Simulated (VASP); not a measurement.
# MgO (Fm-3m) in VASP: single point with PBEsol

Aim: the single point of MgO with PBEsol.

Program: VASP 6.6.1. These are calculated values, not measurements. Logs are shortened: lines on timing, memory, paths and dates and some standing lists are left out, and cuts for length are marked.

## 1. The cell of the first run

The structure is cubic, space group Fm-3m (No. 225). Conventional cell: a = 4.214 Å, b = 4.214 Å, c = 4.214 Å, α = 90.00°, β = 90.00°, γ = 90.00°. Within 2.8 Å of Mg (site symmetry m-3m) lie 6 O at 2.11 Å. O (site symmetry m-3m) has 6 Mg at 2.11 Å within 2.8 Å.

## 2. Single point, PBEsol

Input file INCAR:

```
PREC     = Accurate       # precision mode
ENCUT    = 600            # plane-wave cutoff, eV
EDIFF    = 1E-6           # SCF threshold, eV
ISMEAR   = 0              # smearing method
SIGMA    = 0.01           # smearing width, eV
LREAL    = F              # projectors in reciprocal space
LASPH    = T              # aspherical terms in the spheres
NELM     = 120            # most SCF steps
ALGO     = Normal         # electronic algorithm
ISIF     = 2              # what is computed and relaxed
LWAVE    = F              # write WAVECAR
LCHARG   = F              # write CHGCAR
GGA      = PS             # functional
NBANDS   = 11             # bands
GGA_COMPAT= F
```

Input file KPOINTS:

```
Automatic mesh
0
Gamma
  12 12 12
```

Input file POSCAR:

```
MgO
1.0
    0.0000000000      2.1071057224      2.1071057224
    2.1071057224      0.0000000000      2.1071057224
    2.1071057224      2.1071057224      0.0000000000
Mg O
1 1
Direct
    0.0000000000      0.0000000000      0.0000000000
    0.5000000000      0.5000000000      0.5000000000
```

Potentials or basis: VASP PAW PBE potentials, release 64 (Mg, O).

Launch:

```sh
$ cat potpaw_PBE.64/Mg/POTCAR potpaw_PBE.64/O/POTCAR > POTCAR
$ mpirun -np 1 vasp_std > vasp.out
```

OUTCAR:

```text
PREC = Accurate
   ENCUT = 600
   EDIFF = 1E-6
   ISMEAR = 0
   LREAL = F
   LASPH = T
   NELM = 120
   ISIF = 2
   GGA = PS

 ion  position               nearest neighbor table
   1  0.000  0.000  0.000-   2 2.11   2 2.11   2 2.11   2 2.11   2 2.11   2 2.11
   2  0.500  0.500  0.500-   1 2.11   1 2.11   1 2.11   1 2.11   1 2.11   1 2.11

  LATTYP: Found a face centered cubic cell.
 ALAT       =     4.2142114448

  Lattice vectors:

 A1 = (   0.0000000000,   2.1071057224,   2.1071057224)
 A2 = (   2.1071057224,   0.0000000000,   2.1071057224)
 A3 = (   2.1071057224,   2.1071057224,   0.0000000000)

Analysis of symmetry for initial positions (statically):
=====================================================================
 Subroutine PRICEL returns:
 Original cell was already a primitive cell.

 Routine SETGRP: Setting up the symmetry group for a
 face centered cubic supercell.

 Subroutine GETGRP returns: Found 48 space group operations
 (whereof 48 operations were pure point group operations)
 out of a pool of 48 trial point group operations.

The static configuration has the point symmetry O_h .

Analysis of symmetry for dynamics (positions and initial velocities):
=====================================================================
 Subroutine PRICEL returns:
 Original cell was already a primitive cell.

 Routine SETGRP: Setting up the symmetry group for a
 face centered cubic supercell.

 Subroutine GETGRP returns: Found 48 space group operations
 (whereof 48 operations were pure point group operations)
 out of a pool of 48 trial point group operations.

The dynamic configuration has the point symmetry O_h .

 Subroutine INISYM returns: Found 48 space group operations
 (whereof 48 operations are pure point group operations),
 and found     1 'primitive' translations

----------------------------------------------------------------------------------------

                                     Primitive cell

  volume of cell :      18.7107

  direct lattice vectors                    reciprocal lattice vectors
     0.000000000  2.107105722  2.107105722    -0.237292317  0.237292317  0.237292317
     2.107105722  0.000000000  2.107105722     0.237292317 -0.237292317  0.237292317
     2.107105722  2.107105722  0.000000000     0.237292317  0.237292317 -0.237292317

  length of vectors
     2.979897490  2.979897490  2.979897490     0.411002350  0.411002350  0.411002350

  position of ions in fractional coordinates (direct lattice)
     0.000000000  0.000000000  0.000000000
     0.500000000  0.500000000  0.500000000

[... 73 lines left out ...]
   LASPH  =      T    aspherical Exc in radial PAW
   ENCUT  =  600.0 eV  44.10 Ry    6.64 a.u.   5.95  5.95  5.95*2*pi/ulx,y,z
   NELM   =    120;   NELMIN=  2; NELMDL= -5     # of ELM steps
   EDIFF  = 0.1E-05   stopping-criterion for ELM
   LREAL  =      F    real-space projection
[... 7 lines left out ...]
   TEBEG  =    0.0;   TEEND  =   0.0 temperature during run
   PSTRESS=    0.0 pullay stress
   NELECT =       8.0000    total number of electrons
   NUPDOWN=      -1.0000    fix difference up-down
   EMIN   =  10.00;   EMAX   =-10.00  energy-range for DOS
   EFERMI =   0.00;   METHOD = LEGACY
   ISMEAR =     0;   SIGMA  =   0.01  broadening in eV -4-tet -1-fermi 0-gaus
   EFERMI_NEDOS =   21; number of points for ismear=-14 and -15
   IALGO  =     38    algorithm
   IMIX   =      4    mixing-type and parameters
     AMIX     =   0.40;   BMIX     =  1.00
     AMIX_MAG =   1.60;   BMIX_MAG =  1.00
  volume/ion in A,a.u.               =       9.36        63.13
  Fermi-wavevector in a.u.,A,eV,Ry     =   1.233318  2.330634 20.695468  1.521074
  Thomas-Fermi vector in A             =   2.368053
   LORBIT       =      0    0 simple, 1 ext, 2 COOP (PROOUT), +10 PAW based schemes
   GGA     = PS    functional components
   LHFCALC =     F    Hartree Fock is set to
   AEXX    =    0.0000 exact exchange contribution
   IVDW    =     0    specifies the selected vdW correction
   LEPSILON=     F    determine dielectric tensor
   LRPA    =     F    only Hartree local field effects (RPA)
 non-spin polarized calculation
 Gauss-broadening in eV      SIGMA  =   0.01
  energy-cutoff  :      600.00
  volume of cell :       18.71
 maximum number of plane-waves:       642
   NGX = 11   NGY = 11   NGZ = 11

 number of electron       8.0000005 magnetization

 Free energy of the ion-electron system (eV)
  ---------------------------------------------------
  ext. energy  EPLUGINS =         0.00000000
  ---------------------------------------------------
  free energy    TOTEN  =       -12.51541473 eV

  energy without entropy =      -12.51541473  energy(sigma->0) =      -12.51541473

 E-fermi :   3.0930     XC(G=0): -11.3026

 val. band max:        3.0540237314   @ k =   0.0000   0.0000   0.0000
 cond. band min:       7.6748396421   @ k =   0.0000   0.0000   0.0000
 fundamental gap:      4.6208159107
 Fermi energy:         3.0929530866

 k-point     1 :       0.0000    0.0000    0.0000
  band No.  band energies     occupation
      1     -14.1431      2.00000
      2       3.0540      2.00000
      3       3.0540      2.00000
      4       3.0540      2.00000
      5       7.6748      0.00000
      6      18.6797      0.00000
      7      18.6797      0.00000
      8      18.6797      0.00000
      9      22.5177      0.00000
     10      24.4000      0.00000
     11      24.4000      0.00000
[... 309 lines left out ...]
 k-point    24 :      -0.4167    0.1667    0.0000
  band No.  band energies     occupation
      1     -12.7454      2.00000
      2      -1.2125      2.00000
      3       1.4515      2.00000
      4       2.2626      2.00000
      5      11.9531      0.00000
      6      15.2822      0.00000
      7      17.1128      0.00000
      8      19.8526      0.00000
      9      23.5521      0.00000
     10      25.2318      0.00000
     11      27.0880      0.00000

 [... further k-points ...]
[... 5 lines left out ...]
  --------------------------------------------------------------------------------------
  -------------------------------------------------------------------------------------
  Total       -0.0855849     -0.0855849     -0.0855849     -0.0000000     -0.0000000      0.0000000
  in kB       -7.3285619     -7.3285619     -7.3285619     -0.0000000     -0.0000000      0.0000000
  external PRESSURE =      -7.3285619 kB  Pullay stress =       0.0000000 kB

 VOLUME and BASIS-vectors are now :
 -----------------------------------------------------------------------------
  energy-cutoff  :      600.00
  volume of cell :       18.71
      direct lattice vectors                 reciprocal lattice vectors
     0.000000000  2.107105722  2.107105722    -0.237292317  0.237292317  0.237292317
     2.107105722  0.000000000  2.107105722     0.237292317 -0.237292317  0.237292317
     2.107105722  2.107105722  0.000000000     0.237292317  0.237292317 -0.237292317

 POSITION                                       TOTAL-FORCE (eV/Angst)
 -----------------------------------------------------------------------------------
      0.00000      0.00000      0.00000         0.000000     -0.000000      0.000000
      2.10711      2.10711      2.10711        -0.000000      0.000000     -0.000000
 -----------------------------------------------------------------------------------
    total drift:                               -0.000000     -0.000000      0.000000

  FREE ENERGIE OF THE ION-ELECTRON SYSTEM (eV)
  ---------------------------------------------------
  free  energy   TOTEN  =       -12.5154147305 eV

  energy  without entropy=      -12.5154147305  energy(sigma->0) =      -12.51541473
```

OSZICAR:

```text
N       E                     dE             d eps       ncg     rms          rms(c)
DAV:   1     0.185787817059E+02    0.18579E+02   -0.49926E+03  1760   0.730E+02
DAV:   2    -0.131714268255E+02   -0.31750E+02   -0.30937E+02  1790   0.148E+02
DAV:   3    -0.138973669596E+02   -0.72594E+00   -0.72540E+00  1918   0.199E+01
DAV:   4    -0.138991739067E+02   -0.18069E-02   -0.18069E-02  1725   0.112E+00
DAV:   5    -0.138991796880E+02   -0.57813E-05   -0.57813E-05  1854   0.627E-02    0.666E+00
DAV:   6    -0.125522260417E+02    0.13470E+01   -0.76256E+00  1653   0.151E+01    0.220E+00
DAV:   7    -0.125292473858E+02    0.22979E-01   -0.50778E-02  1737   0.209E+00    0.130E+00
DAV:   8    -0.125158001703E+02    0.13447E-01   -0.24162E-02  1683   0.177E+00    0.225E-01
DAV:   9    -0.125155054535E+02    0.29472E-03   -0.35755E-04  1836   0.134E-01    0.142E-01
DAV:  10    -0.125154127736E+02    0.92680E-04   -0.45856E-04  1761   0.164E-01    0.504E-03
DAV:  11    -0.125154142592E+02   -0.14856E-05   -0.43399E-06  1761   0.150E-02    0.344E-03
DAV:  12    -0.125154147305E+02   -0.47134E-06   -0.95419E-08   918   0.331E-03
   1 F= -.12515415E+02 E0= -.12515415E+02  d E =-.256603E-11
```

Run time: 10 s. Hardware: 1 thread of Intel Xeon 8481C, shared host; peak memory 0.15 GiB.

Results:

* Free energy: -12.5154 eV
* Pressure: -0.7 GPa
* Band gap on the k mesh: 4.62 eV

Caveat: the PAW data sets were made with another functional, which shifts forces and pressure a little. A k mesh can miss the band edges.
